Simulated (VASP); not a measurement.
# Be2B3 (P-3m1) in VASP: notebook

Runs on Be2B3. Level: PBE. Tasks: relaxation of cell and atoms, single point.

Everything below comes from runs of VASP 6.6.1. Logs are shortened: lines on timing, memory, paths and dates and some standing lists are left out, and cuts for length are marked.

## Step 1: The cell of the first run

Symmetry: P-3m1, No. 164, trigonal system. The conventional cell has a = 2.928 Å, b = 2.928 Å, c = 4.555 Å, α = 90.00°, β = 90.00°, γ = 120.00°. Be (site symmetry 3m) has 7 B at 1.76 to 2.03 Å within 2.3 Å. B (site symmetry -3m) has 6 Be at 2.03 Å and 6 B at 2.34 Å within 2.7 Å. B (site symmetry 3m) has 4 Be at 1.76 to 1.82 Å and 6 B at 2.15 to 2.34 Å within 2.4 Å.

## Step 2: Relaxation of cell and atoms, PBE

The input, INCAR:

```
SYSTEM = Be2B3
  PREC = Accurate
  ENCUT = 600
  EDIFF = 1E-7
  ISMEAR = 0
  SIGMA = 0.1
  LREAL = .FALSE.
  LASPH = .TRUE.
  NELM = 120
  ALGO = Normal
  ISIF = 3
  LWAVE = .FALSE.
  LCHARG = .FALSE.
  GGA = PE
  IBRION = 2
  NSW = 90
  EDIFFG = -0.04
  GGA_COMPAT = .FALSE.
  NELMIN = 4
```

The input, KPOINTS:

```
Automatic mesh
0
G
  6 6 4
  0 0 0
```

The input, POSCAR:

```
Be2B3
1.0
    2.9279645803      0.0000000000      0.0000000000
   -1.4639822901      2.5356917079      0.0000000000
    0.0000000000      0.0000000000      4.5554372785
Be B
2 3
Direct
    0.3333333333      0.6666666667      0.2450000000
    0.6666666667      0.3333333333      0.7550000000
    0.0000000000      0.0000000000      0.0000000000
    0.3333333333      0.6666666667      0.6450000000
    0.6666666667      0.3333333333      0.3550000000
```

Potentials or basis: VASP PAW PBE potentials, release 64 (Be, B).

Launch:

```bash
> cat potpaw_PBE.64/Be/POTCAR potpaw_PBE.64/B/POTCAR > POTCAR
> mpirun -np 1 vasp_std > vasp.out
```

OUTCAR:

```text
SYSTEM = Be2B3
   PREC = Accurate
   ENCUT = 600
   EDIFF = 1E-7
   ISMEAR = 0
   LREAL = .FALSE.
   LASPH = .TRUE.
   NELM = 120
   ISIF = 3
   GGA = PE
   IBRION = 2
   NSW = 90
   EDIFFG = -0.04
   NELMIN = 4

 ion  position               nearest neighbor table
   1  0.333  0.667  0.245-   5 1.76   5 1.76   5 1.76   4 1.82   3 2.03   3 2.03   3 2.03
   2  0.667  0.333  0.755-   4 1.76   4 1.76   4 1.76   5 1.82   3 2.03   3 2.03   3 2.03
   3  0.000  0.000  0.000-   1 2.03   2 2.03   1 2.03   2 2.03   2 2.03   1 2.03
   4  0.333  0.667  0.645-   2 1.76   2 1.76   2 1.76   1 1.82   5 2.15   5 2.15   5 2.15
   5  0.667  0.333  0.355-   1 1.76   1 1.76   1 1.76   2 1.82   4 2.15   4 2.15   4 2.15

  LATTYP: Found a hexagonal cell.
 ALAT       =     2.9279645803
 C/A-ratio  =     1.5558375635

  Lattice vectors:

 A1 = (   2.9279645803,   0.0000000000,   0.0000000000)
 A2 = (  -1.4639822901,   2.5356917079,   0.0000000000)
 A3 = (   0.0000000000,   0.0000000000,   4.5554372785)

Analysis of symmetry for initial positions (statically):
=====================================================================
 Subroutine PRICEL returns:
 Original cell was already a primitive cell.

 Routine SETGRP: Setting up the symmetry group for a
 hexagonal supercell.

 Subroutine GETGRP returns: Found 12 space group operations
 (whereof 12 operations were pure point group operations)
 out of a pool of 24 trial point group operations.

The static configuration has the point symmetry D_3d.

Analysis of symmetry for dynamics (positions and initial velocities):
=====================================================================
 Subroutine PRICEL returns:
 Original cell was already a primitive cell.

 Routine SETGRP: Setting up the symmetry group for a
 hexagonal supercell.

 Subroutine GETGRP returns: Found 12 space group operations
 (whereof 12 operations were pure point group operations)
 out of a pool of 24 trial point group operations.

The dynamic configuration has the point symmetry D_3d.

 Subroutine INISYM returns: Found 12 space group operations
 (whereof 12 operations are pure point group operations),
 and found     1 'primitive' translations

----------------------------------------------------------------------------------------

                                     Primitive cell

  volume of cell :      33.8215

[... 98 lines left out ...]
   NFREE  =      1    steps in history (QN), initial steepest desc. (CG)
   ISIF   =      3    stress and relaxation
   ISYM   =      2    0-nonsym 1-usesym 2-fastsym
   POTIM  = 0.5000    time-step for ionic-motion
   TEBEG  =    0.0;   TEEND  =   0.0 temperature during run
   PSTRESS=    0.0 pullay stress
   NELECT =      13.0000    total number of electrons
   NUPDOWN=      -1.0000    fix difference up-down
   EMIN   =  10.00;   EMAX   =-10.00  energy-range for DOS
   EFERMI =   0.00;   METHOD = LEGACY
   ISMEAR =     0;   SIGMA  =   0.10  broadening in eV -4-tet -1-fermi 0-gaus
   EFERMI_NEDOS =   21; number of points for ismear=-14 and -15
   IALGO  =     38    algorithm
   IMIX   =      4    mixing-type and parameters
     AMIX     =   0.40;   BMIX     =  1.00
     AMIX_MAG =   1.60;   BMIX_MAG =  1.00
  volume/ion in A,a.u.               =       6.76        45.65
  Fermi-wavevector in a.u.,A,eV,Ry     =   1.190306  2.249352 19.277110  1.416828
  Thomas-Fermi vector in A             =   2.326393
   LORBIT       =      0    0 simple, 1 ext, 2 COOP (PROOUT), +10 PAW based schemes
   GGA     = PE    functional components
   LHFCALC =     F    Hartree Fock is set to
   AEXX    =    0.0000 exact exchange contribution
   IVDW    =     0    specifies the selected vdW correction
   LEPSILON=     F    determine dielectric tensor
   LRPA    =     F    only Hartree local field effects (RPA)
 conjugate gradient relaxation of ions
 non-spin polarized calculation
 Gauss-broadening in eV      SIGMA  =   0.10
  energy-cutoff  :      600.00
  volume of cell :       33.82
 maximum number of plane-waves:      1164
 NGX is ok and might be reduce to    24

--------------------------------------- Ionic step        1  -------------------------------------------

 number of electron      13.0000000 magnetization

 Free energy of the ion-electron system (eV)
  ---------------------------------------------------
  ext. energy  EPLUGINS =         0.00000000
  ---------------------------------------------------
  free energy    TOTEN  =       -22.02585186 eV

  energy without entropy =      -22.01490808  energy(sigma->0) =      -22.02037997

------------------------ aborting loop because EDIFF is reached ----------------------------------------

  FORCE on cell =-STRESS in cart. coord.  units (eV):
  Direction    XX          YY          ZZ          XY          YZ          ZX
  --------------------------------------------------------------------------------------
  -------------------------------------------------------------------------------------
  Total       10.7834732     10.7834732     -4.7196907      0.0000000      0.0000000     -0.0000000
  in kB      510.8306023    510.8306023   -223.5793970      0.0000000      0.0000000     -0.0000000
  external PRESSURE =     266.0272692 kB  Pullay stress =       0.0000000 kB
[... 98 lines left out ...]
  FREE ENERGIE OF THE ION-ELECTRON SYSTEM (eV)
  ---------------------------------------------------
  free  energy   TOTEN  =       -23.2991704735 eV

  energy  without entropy=      -23.2966195190  energy(sigma->0) =      -23.29789500

[... ionic steps 4 to 44 ...]

--------------------------------------- Ionic step       45  -------------------------------------------

 number of electron      13.0000000 magnetization

------------------------ aborting loop because EDIFF is reached ----------------------------------------
[... 73 lines left out ...]
--------------------------------------- Ionic step       47  -------------------------------------------

 number of electron      13.0000000 magnetization

 Free energy of the ion-electron system (eV)
  ---------------------------------------------------
  ext. energy  EPLUGINS =         0.00000000
  ---------------------------------------------------
  free energy    TOTEN  =       -24.49520872 eV

  energy without entropy =      -24.48677942  energy(sigma->0) =      -24.49099407

 E-fermi :   5.1730     XC(G=0): -11.0018

 val. band max:        5.1300025462   @ k =   0.3333  -0.0000   0.2500
 cond. band min:       5.2079471113   @ k =   0.1667  -0.0000   0.2500
 fundamental gap:      0.0779445651
 Fermi energy:         5.1729928385

 k-point     1 :       0.0000    0.0000    0.0000
  band No.  band energies     occupation
      1      -7.3559      2.00000
      2      -3.1271      2.00000
      3      -1.4830      2.00000
      4       5.6253      0.00000
      5       5.6253      0.00000
      6       6.6421      0.00000
      7       6.6421      0.00000
      8       9.3271      0.00000
      9      11.2835      0.00000
     10      11.2835      0.00000
[... 329 lines left out ...]
  FREE ENERGIE OF THE ION-ELECTRON SYSTEM (eV)
  ---------------------------------------------------
  free  energy   TOTEN  =       -24.4952087224 eV

  energy  without entropy=      -24.4867794249  energy(sigma->0) =      -24.49099407

 reached required accuracy - stopping structural energy minimisation
```

OSZICAR:

```text
N       E                     dE             d eps       ncg     rms          rms(c)
DAV:   1     0.276007123684E+02    0.27601E+02   -0.65107E+03   480   0.128E+03
DAV:   2    -0.205759706707E+02   -0.48177E+02   -0.46174E+02   698   0.211E+02
DAV:   3    -0.226853068037E+02   -0.21093E+01   -0.19045E+01   680   0.366E+01
[... 425 lines left out ...]
DAV:   3    -0.244952122407E+02    0.10413E-04   -0.56674E-05   538   0.576E-02    0.110E-02
DAV:   4    -0.244952090336E+02    0.32071E-05   -0.13796E-05   538   0.277E-02    0.207E-03
DAV:   5    -0.244952088816E+02    0.15199E-06   -0.16684E-06   542   0.824E-03    0.102E-03
DAV:   6    -0.244952087472E+02    0.13445E-06   -0.15055E-07   246   0.303E-03    0.247E-04
DAV:   7    -0.244952087224E+02    0.24801E-07   -0.11908E-08   246   0.108E-03
  47 F= -.24495209E+02 E0= -.24490994E+02  d E =-.228295E-03
```

CONTCAR:

```text
Be2B3
   1.00000000000000
     3.0998127751341453    0.0000000000021969    0.0000000000000001
    -1.5499063875122356    2.6845166102169604   -0.0000000000000002
     0.0000000000000002   -0.0000000000000003    4.8459131336491996
  Be              B
     2     3
Direct
     0.3333333332999970    0.6666666667000030    0.1290165840588295
     0.6666666667000030    0.3333333332999970    0.8709834159411707
     0.0000000000000000    0.0000000000000000    0.0000000000000000
     0.3333333332999970    0.6666666667000030    0.5280762608957480
     0.6666666667000030    0.3333333332999970    0.4719237391042519

  0.00000000E+00  0.00000000E+00  0.00000000E+00
  0.00000000E+00  0.00000000E+00  0.00000000E+00
  0.00000000E+00  0.00000000E+00  0.00000000E+00
  0.00000000E+00  0.00000000E+00  0.00000000E+00
  0.00000000E+00  0.00000000E+00  0.00000000E+00
```

Run time: 4.6 min. Hardware: 1 thread of Intel Xeon 8481C, shared host; peak memory 0.15 GiB.

What came out:

```
Free energy                           : -24.4952 eV
Relaxed volume                        : 8.07 Å³/atom
Relaxed cell                          : a = 3.100 Å, b = 3.100 Å, c = 4.846 Å, α = 90.00°, β = 90.00°, γ = 120.00°
Space group after relaxing (to 0.1 Å) : P-3m1 (No. 164)
Energy gained by relaxing             : 493.9 meV/atom
Ionic steps                           : 47
Pressure after relaxing               : 0.0 GPa
Largest force after relaxing          : 0.009 eV/Å
Band gap on the k mesh                : zero (an odd number of electrons rules out a gap without spin polarisation)
```

Forces on the atoms (eV/Å):
```
Be   0.000  0.000  0.007
Be   0.000  0.000 -0.007
B    0.000  0.000  0.000
B    0.000  0.000 -0.009
B    0.000  0.000  0.009
```

Stress tensor (GPa, compression positive):
```
 0.09  0.00  0.00
 0.00  0.09  0.00
 0.00  0.00 -0.19
```

The path:
```
step  energy change (eV)  largest force (eV/Å)  pressure (GPa)  volume (Å³)
   1              0.0000                2.0159           26.60        33.82
   3             -1.2733                2.1801           -5.61        38.87
   5             -1.7493                0.6861          -10.15        38.30
   7             -1.7752                0.8497          -10.38        38.16
   9             -1.9956                0.7809            1.32        35.13
  11             -2.0352                0.1581           -0.15        35.35
  13             -2.0620                0.1168            0.35        35.35
  15             -2.0708                0.1263           -0.08        35.57
  17             -2.0754                0.1008           -0.47        35.82
  19             -2.0812                0.1892            0.28        36.14
  21             -2.0910                0.5955            3.32        36.76
  23             -2.0917                0.6728            4.32        36.90
  25             -2.0949                0.7007            4.56        36.98
  27             -2.1037                0.8118            5.74        37.34
  29             -2.1232                0.7929            5.36        37.57
  31             -2.1964                0.7052            4.06        38.62
  33             -2.1846                1.0570            0.81        42.85
  35             -2.2736                0.5499            2.48        40.69
  37             -2.3353                0.5055           -1.09        41.33
  39             -2.3423                0.4652           -2.84        41.65
  41             -2.4363                0.3913           -0.30        40.63
  43             -2.4664                0.0983            1.80        39.94
  45             -2.4690                0.0545           -0.13        40.36
  47             -2.4694                0.0091            0.00        40.33
```

Final structure:
```yaml
crystal:
  lattice:
    - [3.09981, 0.00000, 0.00000]
    - [-1.54991, 2.68452, 0.00000]
    - [0.00000, 0.00000, 4.84591]
  atoms:
    - { symbol: Be, position: [0.33333, 0.66667, 0.12902] }
    - { symbol: Be, position: [0.66667, 0.33333, 0.87098] }
    - { symbol: B, position: [0.00000, 0.00000, 0.00000] }
    - { symbol: B, position: [0.33333, 0.66667, 0.52808] }
    - { symbol: B, position: [0.66667, 0.33333, 0.47192] }
```

Caveat: the k points lie up to 0.39 Å⁻¹ apart in the final cell, too coarse for converged energies and pressures of a metal; the volume moved by over 15 % at a fixed basis, so the end points are rough; an odd number of electrons without spin polarisation forces a metal; a magnetic or distorted state may lie lower.

## Step 3: Single point, PBE

The input, INCAR:

```
PREC     = Accurate       # precision mode
ENCUT    = 600            # plane-wave cutoff, eV
EDIFF    = 1E-6           # SCF threshold, eV
ISMEAR   = 0              # smearing method
SIGMA    = 0.1            # smearing width, eV
LREAL    = False          # projectors in reciprocal space
LASPH    = True           # aspherical terms in the spheres
NELM     = 120            # most SCF steps
ALGO     = Normal         # electronic algorithm
ISIF     = 2              # what is computed and relaxed
LWAVE    = False          # write WAVECAR
LCHARG   = False          # write CHGCAR
GGA      = PE             # functional
NBANDS   = 14             # bands
GGA_COMPAT= False
```

The input, KPOINTS:

```
regular mesh
0
Gamma
  6 6 4
```

POSCAR is that of step 2.

Potentials or basis: VASP PAW PBE potentials, release 64 (Be, B).

Launch:

```bash
> cat potpaw_PBE.64/Be/POTCAR potpaw_PBE.64/B/POTCAR > POTCAR
> mpirun -np 1 vasp_std > vasp.out
```

Wall time 5.7 s (1 thread of Intel Xeon 8481C, shared host); peak memory 0.15 GiB.

Results (log left out):

| Quantity | Value |
| --- | --- |
| Free energy | -22.0259 eV |
| Pressure | 26.6 GPa |
| Largest force | 2.016 eV/Å |
| Band gap on the k mesh | zero (an odd number of electrons rules out a gap without spin polarisation) |

Forces on the atoms (eV/Å):
```
Be   0.000  0.000 -2.016
Be   0.000  0.000  2.016
B    0.000  0.000  0.000
B    0.000  0.000 -1.176
B    0.000  0.000  1.176
```

Stress tensor (GPa, compression positive):
```
 51.07   0.00   0.00
  0.00  51.07   0.00
  0.00   0.00 -22.36
```

Levels at points of the mesh, in eV from the Fermi level:
| k point | band 3 | band 4 | band 5 | band 6 | band 7 | band 8 | band 9 | band 10 |
| --- | --- | --- | --- | --- | --- | --- | --- | --- |
| (0.00, 0.00, 0.00) | -8.65 | -0.22 | -0.22 | 1.82 | 1.82 | 4.26 | 4.26 | 5.27 |
| (0.50, 0.00, 0.00) | -6.46 | -4.72 | -4.69 | -4.03 | -3.20 | 1.61 | 3.05 | 4.92 |
| (0.00, 0.00, 0.50) | -4.04 | -0.39 | 0.19 | 0.19 | 2.25 | 2.25 | 3.12 | 3.12 |
| (0.50, 0.00, 0.50) | -8.68 | -8.11 | -2.73 | -2.05 | -0.35 | 0.13 | 2.84 | 4.67 |

Caveat: the k points lie up to 0.41 Å⁻¹ apart, too coarse for converged energies and pressures of a metal; an odd number of electrons without spin polarisation forces a metal; a magnetic or distorted state may lie lower.

The gap in the log of VASP goes by the Fermi energy; the results here count the filled bands.